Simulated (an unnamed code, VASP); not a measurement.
MoS2: VASP beside the unnamed code

```
S Mo
1.0
     3.13074    0.00000    0.00000
    -1.56537    2.71130    0.00000
     0.00000    0.00000   24.46000
S Mo
2 1
Cartesian
  1.5654 0.9038 7.6765
  1.5654 0.9038 10.7943
  0.0000 1.8075 9.2351
```

Alike in both runs: task single point; functional PBEsol; dispersion D4; k mesh 12 × 12 × 1; occupations gaussian, width 0.04 eV; no spin polarisation.

|  | VASP | unnamed code |
| --- | --- | --- |
| version | VASP 6.6.1 | unnamed code |
| potentials or method | VASP PAW PBE potentials, release 64 (S, Mo_sv), cutoff 400 eV | scalar-relativistic, plane waves, PAW |
| valence electrons in the cell | 26 | 26 |

```csv
,VASP,unnamed code,unnamed code less VASP
gap on the k mesh at the Fermi level (eV),1.84,1.84,-0.005
least direct gap on the mesh (eV),1.84,1.84,-0.005
rms of the force components (eV/Å),0.006,0.006,+0.0002
```

VASP's potentials were made for PBE, not for PBEsol, and the unnamed code warns of the same on its side.

Run times:

|  | VASP | unnamed code |
| --- | --- | --- |
| wall time | not given | 4.9 s |
| run on | 1 core | 2 threads |
| processor | Intel Xeon Platinum 8375C (Ice Lake) | AMD EPYC 7R43 (Zen 3) |
| launch command | `mpirun -np 1 vasp_std > vasp.out` | `dft run input.yaml --threads 2 --pin off --max-ram 5120MiB --backend cpu --events-out ev --progress --plain --runs-dir out` |

Each run was timed once on a shared host, so it is rough. A time includes anything else that the run computed. The unnamed code was a development build. These times show the scale of the cost.
